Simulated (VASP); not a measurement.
# InAs (Fm-3m) in VASP: notebook

InAs is run at these levels: r2SCAN+rVV10; tasks: relaxation of cell and atoms.

All numbers are computed with VASP 6.6.1; they aren't measurements. Logs are shortened: lines on timing, memory, paths and dates and some standing lists are left out, and cuts for length are marked.

## (1) The cell of the first run

The structure is cubic, space group Fm-3m (No. 225). The conventional cell has a = 5.286 Å, b = 5.286 Å, c = 5.286 Å, α = 90.00°, β = 90.00°, γ = 90.00°. Within 3.5 Å of In (site symmetry m-3m) lie 6 As at 2.64 Å. Within 3.5 Å of As (site symmetry m-3m) lie 6 In at 2.64 Å.

## (2) Relaxation of cell and atoms, r2SCAN+rVV10, target pressure 25 GPa, at which the enthalpy is minimised

Contents of POSCAR:

```
InAs
1.0
    0.0000000000      2.6430508075      2.6430508075
    2.6430508075      0.0000000000      2.6430508075
    2.6430508075      2.6430508075      0.0000000000
In As
1 1
Direct
    0.5000000000      0.5000000000      0.5000000000
    0.0000000000      0.0000000000      0.0000000000
```

Contents of INCAR.step1:

```
ALGO = Normal
EDIFF = 1E-5
EDIFFG = -0.005
ENCUT = 550
GGA = PE
GGA_COMPAT = F
IBRION = 2
ISIF = 3
ISMEAR = 0
LASPH = T
LCHARG = F
LREAL = F
LWAVE = T
NELM = 120
NELMIN = 4
NSW = 100
PREC = Accurate
SIGMA = 0.1
```

Contents of INCAR.step2:

```
ALGO = Normal
BPARAM = 11.95
CPARAM = 0.0093
EDIFF = 1E-7
EDIFFG = -0.004
ENCUT = 550
GGA_COMPAT = F
IBRION = 2
ISIF = 3
ISMEAR = 0
ISTART = 1
IVDW_NL = 2
LASPH = T
LCHARG = F
LMIXTAU = T
LREAL = F
LUSE_VDW = T
LWAVE = F
METAGGA = R2SCAN
NELM = 120
NELMIN = 4
NSW = 70
PREC = Accurate
PSTRESS = 250.0
SIGMA = 0.1
```

Contents of KPOINTS:

```
k-points
0
Gamma
  14 14 14
```

Potentials or basis: VASP PAW PBE potentials, release 64 (In_d, As).

Run with:

```bash
$ cat potpaw_PBE.64/In_d/POTCAR potpaw_PBE.64/As/POTCAR > POTCAR
$ cp INCAR.step1 INCAR
$ mpirun -np 1 vasp_std > vasp.out
$ cp INCAR.step2 INCAR
$ mpirun -np 1 vasp_std > vasp.out
```

OUTCAR:

```text
BPARAM = 11.95
   EDIFF = 1E-7
   EDIFFG = -0.004
   ENCUT = 550
   IBRION = 2
   ISIF = 3
   ISMEAR = 0
   ISTART = 1
   IVDW_NL = 2
   LASPH = T
   LREAL = F
   METAGGA = R2SCAN
   NELM = 120
   NELMIN = 4
   NSW = 70
   PREC = Accurate
   PSTRESS = 250.0

 ion  position               nearest neighbor table
   1  0.500  0.500  0.500-   2 2.64   2 2.64   2 2.64   2 2.64   2 2.64   2 2.64
   2  0.000  0.000  0.000-   1 2.64   1 2.64   1 2.64   1 2.64   1 2.64   1 2.64

  LATTYP: Found a face centered cubic cell.
 ALAT       =     5.2861016150

  Lattice vectors:

 A1 = (   0.0000000000,   2.6430508075,   2.6430508075)
 A2 = (   2.6430508075,   0.0000000000,   2.6430508075)
 A3 = (   2.6430508075,   2.6430508075,   0.0000000000)

Analysis of symmetry for initial positions (statically):
=====================================================================
 Subroutine PRICEL returns:
 Original cell was already a primitive cell.

 Routine SETGRP: Setting up the symmetry group for a
 face centered cubic supercell.

 Subroutine GETGRP returns: Found 48 space group operations
 (whereof 48 operations were pure point group operations)
 out of a pool of 48 trial point group operations.

The static configuration has the point symmetry O_h .

Analysis of symmetry for dynamics (positions and initial velocities):
=====================================================================
 Subroutine PRICEL returns:
 Original cell was already a primitive cell.

 Routine SETGRP: Setting up the symmetry group for a
 face centered cubic supercell.

 Subroutine GETGRP returns: Found 48 space group operations
 (whereof 48 operations were pure point group operations)
 out of a pool of 48 trial point group operations.

The dynamic configuration has the point symmetry O_h .

 Subroutine INISYM returns: Found 48 space group operations
 (whereof 48 operations are pure point group operations),
 and found     1 'primitive' translations

----------------------------------------------------------------------------------------

                                     Primitive cell

  volume of cell :      36.9272

  direct lattice vectors                    reciprocal lattice vectors
     0.000000000  2.643050807  2.643050807    -0.189175327  0.189175327  0.189175327
     2.643050807  0.000000000  2.643050807     0.189175327 -0.189175327  0.189175327
     2.643050807  2.643050807  0.000000000     0.189175327  0.189175327 -0.189175327
[... 98 lines left out ...]
   EFERMI =   0.00;   METHOD = LEGACY
   ISMEAR =     0;   SIGMA  =   0.10  broadening in eV -4-tet -1-fermi 0-gaus
   EFERMI_NEDOS =   21; number of points for ismear=-14 and -15
   IALGO  =     38    algorithm
   IMIX   =      4    mixing-type and parameters
     AMIX     =   0.40;   BMIX     =  1.00
     AMIX_MAG =   1.60;   BMIX_MAG =  1.00
  volume/ion in A,a.u.               =      18.46       124.60
  Fermi-wavevector in a.u.,A,eV,Ry     =   1.288398  2.434720 22.585267  1.659970
  Thomas-Fermi vector in A             =   2.420354
   LORBIT       =      0    0 simple, 1 ext, 2 COOP (PROOUT), +10 PAW based schemes
   METAGGA = R2SCAN    functional components
   LHFCALC =     F    Hartree Fock is set to
   AEXX    =    0.0000 exact exchange contribution
   IVDW_NL    =     2    kernel type
   BPARAM     =11.9500
   IVDW    =     0    specifies the selected vdW correction
   LEPSILON=     F    determine dielectric tensor
   LRPA    =     F    only Hartree local field effects (RPA)
 conjugate gradient relaxation of ions
 non-spin polarized calculation
 Gauss-broadening in eV      SIGMA  =   0.10
  energy-cutoff  :      550.00
  volume of cell :       36.93
 maximum number of plane-waves:      1106
 NGX is ok and might be reduce to    30

--------------------------------------- Ionic step        1  -------------------------------------------

 number of electron      18.0000005 magnetization

 Free energy of the ion-electron system (eV)
  ---------------------------------------------------
  ext. energy  EPLUGINS =         0.00000000
  ---------------------------------------------------
  free energy    TOTEN  =       -36.57357416 eV

  energy without entropy =      -36.56922774  energy(sigma->0) =      -36.57140095

------------------------ aborting loop because EDIFF is reached ----------------------------------------

  FORCE on cell =-STRESS in cart. coord.  units (eV):
  Direction    XX          YY          ZZ          XY          YZ          ZX
  --------------------------------------------------------------------------------------
  -------------------------------------------------------------------------------------
  Total        5.9335879      5.9335879      5.9335879     -0.0000000     -0.0000000      0.0000000
  in kB      257.4432027    257.4432027    257.4432027     -0.0000000     -0.0000000      0.0000000
  external PRESSURE =       7.4432027 kB  Pullay stress =     250.0000000 kB
[... 63 lines left out ...]
--------------------------------------- Ionic step        3  -------------------------------------------

 number of electron      18.0000006 magnetization

 Free energy of the ion-electron system (eV)
  ---------------------------------------------------
  ext. energy  EPLUGINS =         0.00000000
  ---------------------------------------------------
  free energy    TOTEN  =       -36.59684989 eV

  energy without entropy =      -36.59245644  energy(sigma->0) =      -36.59465316

 E-fermi :   8.9062     XC(G=0): -11.9873

 val. band max:        8.9034184454   @ k =  -0.4286   0.3571   0.0000
 cond. band min:       8.9490209950   @ k =  -0.1429   0.0714   0.0000
 fundamental gap:      0.0456025496
 Fermi energy:         8.9061909866

 k-point     1 :       0.0000    0.0000    0.0000
  band No.  band energies     occupation
      1      -6.3847      2.00000
      2      -6.3847      2.00000
      3      -6.3315      2.00000
      4      -6.3315      2.00000
      5      -6.3315      2.00000
      6      -5.7276      2.00000
      7       8.4767      2.00000
      8       8.4767      2.00000
      9       8.4767      2.00000
     10      10.9053      0.00000
     11      16.7480      0.00000
     12      16.7480      0.00000
     13      16.7480      0.00000
[... 354 lines left out ...]
  band No.  band energies     occupation
      1      -6.5936      2.00000
      2      -6.3957      2.00000
      3      -6.3570      2.00000
      4      -6.2761      2.00000
      5      -6.2501      2.00000
      6      -4.5035      2.00000
      7       4.4600      2.00000
      8       7.4858      2.00000
      9       8.0046      2.00000
     10      11.6813      0.00000
     11      14.2932      0.00000
     12      15.4915      0.00000
     13      16.4107      0.00000

 [... further k-points ...]
[... 5 lines left out ...]
  --------------------------------------------------------------------------------------
  -------------------------------------------------------------------------------------
  Total        5.7866124      5.7866124      5.7866124      0.0000000      0.0000000      0.0000000
  in kB      250.0708014    250.0708014    250.0708014      0.0000000      0.0000000      0.0000000
  external PRESSURE =       0.0708014 kB  Pullay stress =     250.0000000 kB
[... 21 lines left out ...]
  energy  without entropy=      -36.5924564413  energy(sigma->0) =      -36.59465316

  enthalpy is  TOTEN    =       -30.8118758471 eV   P V=        5.7849740400

 reached required accuracy - stopping structural energy minimisation
```

OUTCAR.step1:

```text
EDIFF = 1E-5
   EDIFFG = -0.005
   ENCUT = 550
   GGA = PE
   IBRION = 2
   ISIF = 3
   ISMEAR = 0
   LASPH = T
   LREAL = F
   NELM = 120
   NELMIN = 4
   NSW = 100
   PREC = Accurate
[... 782 lines left out ...]
      1      -8.3926      2.00000
      2      -8.3926      2.00000
      3      -8.3724      2.00000
      4      -8.3724      2.00000
      5      -8.3724      2.00000
      6      -6.1629      2.00000
      7       5.2902      2.00000
      8       5.7449      1.98322
      9       5.7449      1.98322
     10       5.7449      1.98322
     11      13.4359      0.00000
     12      13.4359      0.00000
     13      13.4359      0.00000
[... 397 lines left out ...]
  FREE ENERGIE OF THE ION-ELECTRON SYSTEM (eV)
  ---------------------------------------------------
  free  energy   TOTEN  =        -7.3223114739 eV

  energy  without entropy=       -7.3162435941  energy(sigma->0) =       -7.31927753

 reached required accuracy - stopping structural energy minimisation
```

Wall time 22 min (1 thread of Oxide Virtual Turin-like, shared host); peak memory 0.32 GiB.

What came out:

```yaml
Free_energy: -36.5968 eV
Relaxed_volume: 18.54 Å³/atom
Relaxed_cell: a = 3.743 Å, b = 3.743 Å, c = 3.743 Å, α = 60.00°, β = 60.00°, γ = 60.00°
Space_group_after_relaxing_to_0.1_Å: Fm-3m (No. 225)
Energy_change_on_relaxing_the_run_minimises_the_enthalpy: -11.6 meV/atom
Ionic_steps: 3
Pressure_after_relaxing: 25.0 GPa
Band_gap_on_the_k_mesh: zero (bands 9 and 10 overlap by 2.97 eV)
```

Step by step:
```tsv
step	energy change (eV)	largest force (eV/Å)	pressure (GPa)	volume (Å³)
1	0.0000	0.0000	25.74	36.93
2	-0.0707	0.0000	23.53	37.39
3	-0.0233	0.0000	25.01	37.07
```

Final structure:
```cif
data_structure
_symmetry_space_group_name_H-M 'P 1'
_symmetry_Int_Tables_number 1
_cell_length_a 3.7428
_cell_length_b 3.7428
_cell_length_c 3.7428
_cell_angle_alpha 60.000
_cell_angle_beta 60.000
_cell_angle_gamma 60.000
_cell_volume 37.07
loop_
_atom_site_label
_atom_site_type_symbol
_atom_site_fract_x
_atom_site_fract_y
_atom_site_fract_z
_atom_site_occupancy
In1 In 0.50000 0.50000 0.50000 1
As1 As 0.00000 0.00000 0.00000 1
```

Levels at points of the mesh, in eV from the Fermi level:
```
           k point  band 7  band 8  band 9  band 10  band 11  band 12
(0.00, 0.00, 0.00)   -0.43   -0.43   -0.43     2.00     7.84     7.84
(0.50, 0.00, 0.00)   -8.19    0.26    0.26     2.81     3.62     3.62
(0.50, 0.50, 0.00)   -6.59   -3.27   -3.27    -2.49     3.81    12.17
```

Caveat: the cell is relaxed towards a set pressure, so the run minimises the enthalpy, not the energy; the PAW data sets were made with another functional, which shifts forces and pressure a little; spin-orbit coupling is left out, which moves the levels of the heavy elements.

## (3) Relaxation of cell and atoms, r2SCAN+rVV10, target pressure 18.75 GPa, at which the enthalpy is minimised

This run uses another cell than the first one, of 19.17 Å³/atom.

Contents of POSCAR:

```
InAs
1.0
    0.0000000000      2.6761250579      2.6761250579
    2.6761250579      0.0000000000      2.6761250579
    2.6761250579      2.6761250579      0.0000000000
In As
1 1
Direct
    0.5000000000      0.5000000000      0.5000000000
    0.0000000000      0.0000000000      0.0000000000
```

Contents of INCAR.step1:

```
PREC = Accurate
ENCUT = 550
ISMEAR = 0
SIGMA = 0.1
LREAL = F
LASPH = T
NELM = 120
GGA = PE
ALGO = Normal
EDIFF = 1E-5
LWAVE = T
LCHARG = F
GGA_COMPAT = F
IBRION = 2
ISIF = 3
EDIFFG = -0.005
NELMIN = 4
NSW = 100
```

Contents of INCAR.step2:

```
PREC = Accurate
ENCUT = 550
EDIFF = 1E-7
ISMEAR = 0
SIGMA = 0.1
LREAL = F
LASPH = T
NELM = 120
ALGO = Normal
ISIF = 3
LWAVE = F
LCHARG = F
METAGGA = R2SCAN
LMIXTAU = T
LUSE_VDW = T
IVDW_NL = 2
BPARAM = 11.95
CPARAM = 0.0093
IBRION = 2
NSW = 70
EDIFFG = -0.004
PSTRESS = 187.5
ISTART = 1
GGA_COMPAT = F
NELMIN = 4
```

Contents of KPOINTS:

```
regular mesh
0
Gamma
  14 14 14
```

Potentials or basis: VASP PAW PBE potentials, release 64 (In_d, As).

Run with:

```bash
$ cat potpaw_PBE.64/In_d/POTCAR potpaw_PBE.64/As/POTCAR > POTCAR
$ cp INCAR.step1 INCAR
$ mpirun -np 1 vasp_std > vasp.out
$ cp INCAR.step2 INCAR
$ mpirun -np 1 vasp_std > vasp.out
```

Run time: 14 min. Hardware: 1 thread of Oxide Virtual Turin-like, shared host; peak memory 0.31 GiB.

It converged, with:

```
Free energy                                                : -36.7878 eV
Relaxed volume                                             : 19.24 Å³/atom
Relaxed cell                                               : a = 3.789 Å, b = 3.789 Å, c = 3.789 Å, α = 60.00°, β = 60.00°, γ = 60.00°
Space group after relaxing (to 0.1 Å)                      : Fm-3m (No. 225)
Energy change on relaxing (the run minimises the enthalpy) : -8.5 meV/atom
Ionic steps                                                : 3
Pressure after relaxing                                    : 18.8 GPa
Band gap on the k mesh                                     : zero (bands 9 and 10 overlap by 3.00 eV)
```

The path:
| step | energy change (eV) | largest force (eV/Å) | pressure (GPa) | volume (Å³) |
| --- | --- | --- | --- | --- |
| 1 | 0.0000 | 0.0000 | 19.36 | 38.33 |
| 2 | -0.0466 | 0.0000 | 17.75 | 38.73 |
| 3 | -0.0170 | 0.0000 | 18.76 | 38.47 |

Final structure:
```yaml
crystal:
  lattice:
    - [0.00000, 2.67945, 2.67945]
    - [2.67945, 0.00000, 2.67945]
    - [2.67945, 2.67945, 0.00000]
  atoms:
    - { symbol: In, position: [0.50000, 0.50000, 0.50000] }
    - { symbol: As, position: [0.00000, 0.00000, 0.00000] }
```

Levels at points of the mesh, in eV from the Fermi level:
```
           k point  band 6  band 7  band 8  band 9  band 10  band 11  band 12  band 13
(0.00, 0.00, 0.00)  -14.27   -0.38   -0.38   -0.38     1.64     7.82     7.82     7.82
(0.50, 0.00, 0.00)  -11.80   -7.93    0.25    0.25     2.80     3.63     3.63     6.43
(0.50, 0.50, 0.00)  -10.08   -6.29   -3.10   -3.10    -2.53     3.89    11.82    11.82
```

Caveat: the cell is relaxed towards a set pressure, so the run minimises the enthalpy, not the energy; the PAW data sets were made with another functional, which shifts forces and pressure a little; spin-orbit coupling is left out, which moves the levels of the heavy elements.

The gap in the log of VASP goes by the Fermi energy; the results here count the filled bands.